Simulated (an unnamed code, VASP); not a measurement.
# Al4BSbP2: VASP beside the unnamed code

The input INCAR:

```
SYSTEM = Al4BSbP2
PREC = Accurate
ENCUT = 600
EDIFF = 1E-6
ISMEAR = 0
SIGMA = 0.1
LREAL = .FALSE.
LASPH = .TRUE.
NELM = 100
ALGO = Normal
ISIF = 3
LWAVE = .FALSE.
LCHARG = .FALSE.
GGA = PE
IBRION = 2
NSW = 100
EDIFFG = -0.01
```

Contents of KPOINTS:

```
regular mesh
0
G
  6 6 6
  0 0 0
```

POSCAR

```
Al4BSbP2
1.0
    0.0000000000      3.8576625166      5.8648193250
    3.6927636490      0.0000000000      5.8648193250
    3.6927636490      3.8576625166      0.0000000000
Al B Sb P
4 1 1 2
Direct
    0.1700078020      0.5761995416      0.4238004584
    0.8344603844      0.4303649918      0.1655396156
    0.5761995416      0.1700078020      0.8299921980
    0.4303649918      0.8344603844      0.5696350082
    0.4971769708      0.4971769708      0.5028230292
    0.9943283155      0.9943283155      0.0056716845
    0.7488841747      0.7488841747      0.7511158253
    0.2488841747      0.2488841747      0.2511158253
```

Input for the unnamed code:

```yaml
crystal:
  lattice:
    - [0.0, 3.8576625166, 5.864819325]
    - [3.692763649, 0.0, 5.864819325]
    - [3.692763649, 3.8576625166, 0.0]
  atoms:
    - { symbol: Al, position: [0.170007802, 0.5761995416, 0.4238004584] }
    - { symbol: Al, position: [0.8344603844, 0.4303649918, 0.1655396156] }
    - { symbol: Al, position: [0.5761995416, 0.170007802, 0.829992198] }
    - { symbol: Al, position: [0.4303649918, 0.8344603844, 0.5696350082] }
    - { symbol: B, position: [0.4971769708, 0.4971769708, 0.5028230292] }
    - { symbol: Sb, position: [0.9943283155, 0.9943283155, 0.0056716845] }
    - { symbol: P, position: [0.7488841747, 0.7488841747, 0.7511158253] }
    - { symbol: P, position: [0.2488841747, 0.2488841747, 0.2511158253] }
basis:
  ecutwfc: 420
kpoints:
  mp_grid: { grid: [6, 6, 6] }
hamiltonian:
  xc: pbe
scf:
  occupations: { method: gaussian, width: 0.1 }
output:
  forces: true
  stress: true
  eigenvalues: true
relax:
  adjacent_minimum: "off"
  f_tol: 0.01
  max_steps: 80
  cell: { stress_tol: 0.05 }
```

Change from the starting cell: the structure that the rattled cell fell into.

Alike in both runs: task relaxation of cell and atoms; functional PBE; k mesh 6 × 6 × 6; occupations gaussian, width 0.1 eV; no spin polarisation.

```csv
,VASP,unnamed code
version,VASP 6.6.1,unnamed code
potentials or method,"VASP PAW PBE potentials, release 64 (Al, B, Sb, P)","scalar-relativistic, plane waves, PAW"
plane-wave cutoff (eV),600,420
valence electrons in the cell,30,40
```

|  | VASP | unnamed code | unnamed code less VASP |
| --- | --- | --- | --- |
| gap on the k mesh at the Fermi level, each at its own relaxed structure (eV) | none | none | - |
| relaxed volume (Å³/atom) | 20.86 | 20.86 | +0.004 |
| relaxed length of the cell vector where the two differ most in proportion (Å) | 5.315 | 5.315 | +0.0005 |

A gap of «none» marks a metal or a gap that the smearing closes. VASP's potentials hold 30 valence electrons a cell and the unnamed code's 40, so a difference there can come from the potentials and not from the codes.

Neither program's run includes spin-orbit coupling.

Cost of the runs:

|  | VASP | unnamed code |
| --- | --- | --- |
| wall time | not given | 76 s |
| run on | 1 core | 1 thread |
| processor | Intel Xeon 8259CL | Intel Xeon 6975P-C (Granite Rapids) |
| launch command | `mpirun -np 1 vasp_std > vasp.out` | `dft run input.yaml --threads 1 --pin off --max-ram 2560MiB --backend cpu --events-out ev --progress --plain --runs-dir out` |

Each time is that of a single run on a shared host, so it is rough. The unnamed code's time covers its whole relaxation, of 6 steps. The unnamed code was a development build. These times show the scale of the cost.
